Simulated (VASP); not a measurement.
Runs of VASP 6.6.1 on MgO (rocksalt type). The structure is that of space group Fm-3m (No. 225), or close to it. The cells are those of the table. 

```csv
cell,gap on the mesh (eV),pressure (GPa)
"a = 3.008 Å, angles 60.0°, 2 atoms",(b),-1.0
"a = 2.696 Å, angles 60.0°, 2 atoms",8.23,96.2
"a = 2.792 Å, angles 60.0°, 2 atoms",6.85,51.9
"a = 2.947 Å, angles 60.0°, 2 atoms",(a),9.5
```

Alike in all rows: task single point; level PBE; potentials or basis VASP PAW PBE potentials, release 64 (Mg, O); no spin polarisation; k mesh 15 × 15 × 15; cutoff (eV) 600; smearing fermi-dirac 0.05 eV.

Problem. Estimate the missing entries.

Solution. (a) 5.05; (b) 4.44.

Caveats: an odd mesh through Γ misses points on the zone boundary, where band edges can lie; the cell stands under pressure (at least some runs).

Timing: 4 timed runs behind this (PBE single point; inputs of 2 atoms) took 13 to 22 s of wall time each, on one MPI rank of Intel Xeon (Emerald Rapids) or Intel Xeon 8481C. The hosts were shared with other jobs, which can slow a run.
